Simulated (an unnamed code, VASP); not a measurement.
**NaIr2: VASP beside the unnamed code**

```
Na Ir
1.0
     5.39388    0.00000    0.00000
     0.00000    5.39388    0.00000
     0.00000    0.00000    3.47420
Na Ir
2 4
Direct
  0.00000 0.00000 0.00000
  0.50000 0.50000 0.50000
  0.30600 0.30600 0.00000
  0.19400 0.80600 0.50000
  0.69400 0.69400 0.00000
  0.80600 0.19400 0.50000
```

Alike in both runs: task relaxation of cell and atoms; functional PBE; k mesh 4 × 4 × 6; occupations gaussian, width 0.1 eV; no spin polarisation.

```csv
,VASP,unnamed code
version,VASP 6.6.1,unnamed code
potentials or method,"VASP PAW PBE potentials, release 64 (Na_pv, Ir)","scalar-relativistic, plane waves, PAW"
plane-wave cutoff (eV),600,420
valence electrons in the cell,50,86
```

The unnamed code gave:

```
gap on the k mesh at the Fermi level, each at its own relaxed structure (eV)  : none
relaxed volume (Å³/atom)                                                      : 21.45
relaxed length of the cell vector where the two differ most in proportion (Å) : 4.870
```

**Question.** Estimate VASP's values.

**Answer.** gap on the k mesh at the Fermi level, each at its own relaxed structure (eV): none; relaxed volume (Å³/atom): 21.41; relaxed length of the cell vector where the two differ most in proportion (Å): 4.878.

A gap of «none» marks a metal or a gap that the smearing closes. VASP's potentials hold 50 valence electrons a cell and the unnamed code's 86, so a difference there can come from the potentials and not from the codes.

Neither program's run includes spin-orbit coupling. Noted on VASP's run: the volume moved by over 15 %.

Run times:

|  | VASP | unnamed code |
| --- | --- | --- |
| wall time | not given | 60 s |
| run on | 1 core | 1 thread |
| processor | virtual AMD Turin | Intel Xeon 6975P-C (Granite Rapids) |
| launch command | `mpirun -np 1 vasp_std > vasp.out` | `dft run input.yaml --threads 1 --pin off --max-ram 2560MiB --backend cpu --events-out ev --progress --plain --runs-dir out` |

Each time is that of a single run on a host shared with other jobs, which can slow it. The unnamed code's time covers its whole relaxation, of 16 steps. The unnamed code was a development build. These times show the scale of the cost.
